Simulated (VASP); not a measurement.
# EuO (Fm-3m) in VASP: single point with PBE+U

Aim: the single point of EuO with PBE+U.

Everything below comes from runs of VASP 6.6.1. Logs are shortened: lines on timing, memory, paths and dates and some standing lists are left out, and cuts for length are marked.

## 1. The cell of the first run

It takes space group Fm-3m (No. 225, cubic). The conventional cell has a = 5.144 Å, b = 5.144 Å, c = 5.144 Å, α = 90.00°, β = 90.00°, γ = 90.00°. Eu (site symmetry m-3m) has 6 O at 2.57 Å within 3.4 Å. O (site symmetry m-3m) has 6 Eu at 2.57 Å within 3.4 Å.

## 2. Single point, PBE+U

File INCAR:

```
PREC = Accurate ; ENCUT = 600
EDIFF = 1E-6 ; ISMEAR = 0
SIGMA = 0.05 ; LREAL = F
LASPH = T ; NELM = 200
ALGO = Normal ; ISIF = 2
LWAVE = F ; LCHARG = T
LMAXMIX = 6 ; LDAU = T
LDAUTYPE = 2 ; LDAUL = 3 -1
LDAUU = 7 0 ; LDAUJ = 0 0
LDAUPRINT = 1 ; GGA = PE
LELF = T ; LVHAR = T
NBANDS = 18 ; GGA_COMPAT = F
```

File KPOINTS:

```
regular mesh
0
Gamma
  6 6 6
```

File POSCAR:

```
EuO
1.0
    0.0000000000      2.5719519700      2.5719519700
    2.5719519700      0.0000000000      2.5719519700
    2.5719519700      2.5719519700      0.0000000000
Eu O
1 1
Direct
    0.5000000000      0.5000000000      0.5000000000
    0.0000000000      0.0000000000      0.0000000000
```

Potentials or basis: VASP PAW PBE potentials, release 64 (Eu, O).

Started as:

```bash
> cat potpaw_PBE.64/Eu/POTCAR potpaw_PBE.64/O/POTCAR > POTCAR
> mpirun -np 1 vasp_std > vasp.out
```

OUTCAR:

```text
PREC = Accurate
   ENCUT = 600
   EDIFF = 1E-6
   ISMEAR = 0
   LREAL = F
   LASPH = T
   NELM = 200
   ISIF = 2
   GGA = PE

 ion  position               nearest neighbor table
   1  0.500  0.500  0.500-   2 2.57   2 2.57   2 2.57   2 2.57   2 2.57   2 2.57
   2  0.000  0.000  0.000-   1 2.57   1 2.57   1 2.57   1 2.57   1 2.57   1 2.57

  LATTYP: Found a face centered cubic cell.
 ALAT       =     5.1439039400

  Lattice vectors:

 A1 = (   0.0000000000,   2.5719519700,   2.5719519700)
 A2 = (   2.5719519700,   0.0000000000,   2.5719519700)
 A3 = (   2.5719519700,   2.5719519700,   0.0000000000)

Analysis of symmetry for initial positions (statically):
=====================================================================
 Subroutine PRICEL returns:
 Original cell was already a primitive cell.

 Routine SETGRP: Setting up the symmetry group for a
 face centered cubic supercell.

 Subroutine GETGRP returns: Found 48 space group operations
 (whereof 48 operations were pure point group operations)
 out of a pool of 48 trial point group operations.

The static configuration has the point symmetry O_h .

Analysis of symmetry for dynamics (positions and initial velocities):
=====================================================================
 Subroutine PRICEL returns:
 Original cell was already a primitive cell.

 Routine SETGRP: Setting up the symmetry group for a
 face centered cubic supercell.

 Subroutine GETGRP returns: Found 48 space group operations
 (whereof 48 operations were pure point group operations)
 out of a pool of 48 trial point group operations.

The dynamic configuration has the point symmetry O_h .

 Subroutine INISYM returns: Found 48 space group operations
 (whereof 48 operations are pure point group operations),
 and found     1 'primitive' translations

----------------------------------------------------------------------------------------

                                     Primitive cell

  volume of cell :      34.0266

  direct lattice vectors                    reciprocal lattice vectors
     0.000000000  2.571951970  2.571951970    -0.194404875  0.194404875  0.194404875
     2.571951970  0.000000000  2.571951970     0.194404875 -0.194404875  0.194404875
     2.571951970  2.571951970  0.000000000     0.194404875  0.194404875 -0.194404875

  length of vectors
     3.637289358  3.637289358  3.637289358     0.336719120  0.336719120  0.336719120

  position of ions in fractional coordinates (direct lattice)
     0.500000000  0.500000000  0.500000000
     0.000000000  0.000000000  0.000000000

  ion indices of the primitive-cell ions
   primitive index   ion index
                 1           1
                 2           2

----------------------------------------------------------------------------------------
[... 75 lines left out ...]
   EFERMI =   0.00;   METHOD = LEGACY
   ISMEAR =     0;   SIGMA  =   0.05  broadening in eV -4-tet -1-fermi 0-gaus
   EFERMI_NEDOS =   21; number of points for ismear=-14 and -15
   IALGO  =     38    algorithm
   IMIX   =      4    mixing-type and parameters
     AMIX     =   0.40;   BMIX     =  1.00
     AMIX_MAG =   1.60;   BMIX_MAG =  1.00
  volume/ion in A,a.u.               =      17.01       114.81
  Fermi-wavevector in a.u.,A,eV,Ry     =   1.436739  2.715043 28.085409  2.064219
  Thomas-Fermi vector in A             =   2.555894
   LORBIT       =      0    0 simple, 1 ext, 2 COOP (PROOUT), +10 PAW based schemes
 LDA+U is selected, type is set to LDAUTYPE =  2
   angular momentum for each species LDAUL =     3   -1
   U (eV)           for each species LDAUU =   7.0  0.0
   J (eV)           for each species LDAUJ =   0.0  0.0
   GGA     = PE    functional components
   LHFCALC =     F    Hartree Fock is set to
   AEXX    =    0.0000 exact exchange contribution
   IVDW    =     0    specifies the selected vdW correction
   LEPSILON=     F    determine dielectric tensor
   LRPA    =     F    only Hartree local field effects (RPA)
 non-spin polarized calculation
 Gauss-broadening in eV      SIGMA  =   0.05
  energy-cutoff  :      600.00
  volume of cell :       34.03
 maximum number of plane-waves:      1158
 NGX is ok and might be reduce to    30
   NGX = 15   NGY = 15   NGZ = 15

atom =   1  type =  1  l = 3

 onsite density matrix

spin component  1

  0.3857  0.0000 -0.4682 -0.0000 -0.0000  0.0000 -0.0000
  0.0000  0.0222  0.0000 -0.0000  0.0000 -0.0000  0.0000
 -0.4682  0.0000  0.6275  0.0000  0.0000  0.0000  0.0000
 -0.0000 -0.0000  0.0000  0.0230 -0.0000  0.0000 -0.0000
 -0.0000  0.0000  0.0000 -0.0000  0.6275 -0.0000  0.4682
  0.0000 -0.0000  0.0000  0.0000 -0.0000  0.9902 -0.0000
 -0.0000  0.0000  0.0000 -0.0000  0.4682 -0.0000  0.3857

spin component  2

  0.3857  0.0000 -0.4682 -0.0000 -0.0000  0.0000 -0.0000
  0.0000  0.0222  0.0000 -0.0000  0.0000 -0.0000  0.0000
 -0.4682  0.0000  0.6275  0.0000  0.0000  0.0000  0.0000
 -0.0000 -0.0000  0.0000  0.0230 -0.0000  0.0000 -0.0000
 -0.0000  0.0000  0.0000 -0.0000  0.6275 -0.0000  0.4682
  0.0000 -0.0000  0.0000  0.0000 -0.0000  0.9902 -0.0000
 -0.0000  0.0000  0.0000 -0.0000  0.4682 -0.0000  0.3857

 occupancies and eigenvectors

  o =  0.0222  v =  0.0000 -1.0000  0.0000 -0.0000 -0.0000 -0.0000  0.0000  0.0000  0.0000  0.0000  0.0000  0.0000  0.0000  0.0000      0.0000  0.0000  0.0000  0.0000  0.0000  0.0000  0.0000  0.0000  0.0000  0.0000  0.0000  0.0000  0.0000  0.0000
  o =  0.0222  v =  0.0000  0.0000  0.0000  0.0000  0.0000  0.0000  0.0000  0.0000 -1.0000  0.0000 -0.0000 -0.0000 -0.0000  0.0000      0.0000  0.0000  0.0000  0.0000  0.0000  0.0000  0.0000  0.0000  0.0000  0.0000  0.0000  0.0000  0.0000  0.0000
  o =  0.0230  v =  0.0000  0.0000  0.0000 -1.0000 -0.0000  0.0000  0.0000  0.0000  0.0000  0.0000  0.0000  0.0000  0.0000  0.0000      0.0000  0.0000  0.0000  0.0000  0.0000  0.0000  0.0000  0.0000  0.0000  0.0000  0.0000  0.0000  0.0000  0.0000
  o =  0.0230  v =  0.0000  0.0000  0.0000  0.0000  0.0000  0.0000  0.0000  0.0000  0.0000  0.0000 -1.0000 -0.0000  0.0000  0.0000      0.0000  0.0000  0.0000  0.0000  0.0000  0.0000  0.0000  0.0000  0.0000  0.0000  0.0000  0.0000  0.0000  0.0000
  o =  0.0230  v =  0.0000  0.0000  0.0000  0.0000  0.0000  0.0000  0.0000 -0.7906  0.0000 -0.6124 -0.0000 -0.0000  0.0000 -0.0000      0.0000  0.0000  0.0000  0.0000  0.0000  0.0000  0.0000  0.0000  0.0000  0.0000  0.0000  0.0000  0.0000  0.0000
  o =  0.0230  v = -0.7906  0.0000 -0.6124 -0.0000 -0.0000  0.0000 -0.0000  0.0000  0.0000  0.0000  0.0000  0.0000  0.0000  0.0000      0.0000  0.0000  0.0000  0.0000  0.0000  0.0000  0.0000  0.0000  0.0000  0.0000  0.0000  0.0000  0.0000  0.0000
  o =  0.0230  v =  0.0000  0.0000 -0.0000  0.0000 -0.6124 -0.0000  0.7906  0.0000  0.0000  0.0000  0.0000  0.0000  0.0000  0.0000      0.0000  0.0000  0.0000  0.0000  0.0000  0.0000  0.0000  0.0000  0.0000  0.0000  0.0000  0.0000  0.0000  0.0000
  o =  0.0230  v =  0.0000  0.0000  0.0000  0.0000  0.0000  0.0000  0.0000  0.0000  0.0000 -0.0000  0.0000 -0.6124 -0.0000  0.7906      0.0000  0.0000  0.0000  0.0000  0.0000  0.0000  0.0000  0.0000  0.0000  0.0000  0.0000  0.0000  0.0000  0.0000
  o =  0.9902  v =  0.0000  0.0000  0.0000  0.0000  0.0000  0.0000  0.0000  0.0000 -0.0000 -0.0000  0.0000  0.7906 -0.0000  0.6124      0.0000  0.0000  0.0000  0.0000  0.0000  0.0000  0.0000  0.0000  0.0000  0.0000  0.0000  0.0000  0.0000  0.0000
  o =  0.9902  v =  0.0000 -0.0000 -0.0000  0.0000  0.7906 -0.0000  0.6124  0.0000  0.0000  0.0000  0.0000  0.0000  0.0000  0.0000      0.0000  0.0000  0.0000  0.0000  0.0000  0.0000  0.0000  0.0000  0.0000  0.0000  0.0000  0.0000  0.0000  0.0000
  o =  0.9902  v = -0.6124  0.0000  0.7906  0.0000  0.0000 -0.0000  0.0000  0.0000  0.0000  0.0000  0.0000  0.0000  0.0000  0.0000      0.0000  0.0000  0.0000  0.0000  0.0000  0.0000  0.0000  0.0000  0.0000  0.0000  0.0000  0.0000  0.0000  0.0000
  o =  0.9902  v =  0.0000  0.0000  0.0000  0.0000  0.0000  0.0000  0.0000 -0.6124  0.0000  0.7906  0.0000  0.0000 -0.0000  0.0000      0.0000  0.0000  0.0000  0.0000  0.0000  0.0000  0.0000  0.0000  0.0000  0.0000  0.0000  0.0000  0.0000  0.0000
  o =  0.9902  v =  0.0000  0.0000  0.0000  0.0000  0.0000  0.0000  0.0000  0.0000  0.0000  0.0000  0.0000  0.0000  1.0000  0.0000      0.0000  0.0000  0.0000  0.0000  0.0000  0.0000  0.0000  0.0000  0.0000  0.0000  0.0000  0.0000  0.0000  0.0000
  o =  0.9902  v =  0.0000  0.0000  0.0000  0.0000  0.0000  1.0000  0.0000  0.0000  0.0000  0.0000  0.0000  0.0000  0.0000  0.0000      0.0000  0.0000  0.0000  0.0000  0.0000  0.0000  0.0000  0.0000  0.0000  0.0000  0.0000  0.0000  0.0000  0.0000

 number of electron      22.9999995 magnetization

 Free energy of the ion-electron system (eV)
  ---------------------------------------------------
  ext. energy  EPLUGINS =         0.00000000
  ---------------------------------------------------
  free energy    TOTEN  =       -13.11832155 eV

  energy without entropy =      -13.11688124  energy(sigma->0) =      -13.11760140

 E-fermi :   5.5908     XC(G=0): -11.1132

 val. band max:        5.5756285689   @ k =  -0.1667   0.1667   0.0000
 cond. band min:       5.7039469747   @ k =  -0.3333   0.3333   0.0000
 fundamental gap:      0.1283184058
 Fermi energy:         5.5907820053

 k-point     1 :       0.0000    0.0000    0.0000
  band No.  band energies     occupation
      1     -37.3195      2.00000
      2     -15.6454      2.00000
      3     -15.6454      2.00000
      4     -15.6454      2.00000
      5     -14.1045      2.00000
      6      -0.5242      2.00000
[... 313 lines left out ...]
      5     -13.5943      2.00000
      6      -0.8892      2.00000
[... 10 lines left out ...]
     17       8.2364      0.00000
     18       8.6547      0.00000

------------------------ aborting loop because EDIFF is reached ----------------------------------------

  FORCE on cell =-STRESS in cart. coord.  units (eV):
  Direction    XX          YY          ZZ          XY          YZ          ZX
  --------------------------------------------------------------------------------------
  -------------------------------------------------------------------------------------
  Total       -2.9587517     -2.9587517     -2.9587517     -0.0000000      0.0000000     -0.0000000
  in kB     -139.3158545   -139.3158545   -139.3158545     -0.0000000      0.0000000     -0.0000000
  external PRESSURE =    -139.3158545 kB  Pullay stress =       0.0000000 kB

 VOLUME and BASIS-vectors are now :
 -----------------------------------------------------------------------------
  energy-cutoff  :      600.00
  volume of cell :       34.03
      direct lattice vectors                 reciprocal lattice vectors
     0.000000000  2.571951970  2.571951970    -0.194404875  0.194404875  0.194404875
     2.571951970  0.000000000  2.571951970     0.194404875 -0.194404875  0.194404875
     2.571951970  2.571951970  0.000000000     0.194404875  0.194404875 -0.194404875

 POSITION                                       TOTAL-FORCE (eV/Angst)
 -----------------------------------------------------------------------------------
      2.57195      2.57195      2.57195         0.000000      0.000000     -0.000000
      0.00000      0.00000      0.00000         0.000000     -0.000000      0.000000
 -----------------------------------------------------------------------------------
    total drift:                                0.000000     -0.000000      0.000000

  FREE ENERGIE OF THE ION-ELECTRON SYSTEM (eV)
  ---------------------------------------------------
  free  energy   TOTEN  =       -13.1183215512 eV

  energy  without entropy=      -13.1168812406  energy(sigma->0) =      -13.11760140
```

It took 2.7 min on 1 thread of Intel Xeon Platinum 8259CL at 2.50GHz (Skylake/Cascade Lake), shared host; peak memory 0.18 GiB.

Results:

* Free energy: -13.1183 eV
* Pressure: -13.9 GPa
* Band gap on the k mesh: zero (an odd number of electrons rules out a gap without spin polarisation)

Levels at points of the mesh, in eV from the Fermi level:
| k point | band 9 | band 10 | band 11 | band 12 | band 13 | band 14 | band 15 | band 16 |
| --- | --- | --- | --- | --- | --- | --- | --- | --- |
| (0.00, 0.00, 0.00) | -4.65 | -4.65 | -4.65 | -1.03 | 0.81 | 0.81 | 0.81 | 0.81 |
| (0.50, 0.00, 0.00) | -6.11 | -5.83 | -5.83 | 0.41 | 0.63 | 0.63 | 1.14 | 1.41 |
| (0.50, 0.50, 0.00) | -5.03 | -4.54 | -4.54 | -2.01 | 0.50 | 0.73 | 0.73 | 1.24 |

Eigenvalues of the final occupation matrices:
| site | spin | trace | eigenvalues |
| --- | --- | --- | --- |
| site 1 f | 1 | 3.06 | 0.02 0.02 0.02 0.02 0.99 0.99 0.99 |
| site 1 f | 2 | 3.06 | 0.02 0.02 0.02 0.02 0.99 0.99 0.99 |

Caveat: the cell stands under tension; spin-orbit coupling is left out, which moves the levels of the heavy elements; an odd number of electrons without spin polarisation forces a metal; a magnetic or distorted state may lie lower; the run has no spin polarisation; U without spin polarisation on a metal has little footing. Spin polarisation is off, so any magnetic state and its effect on volume and gap are missing.
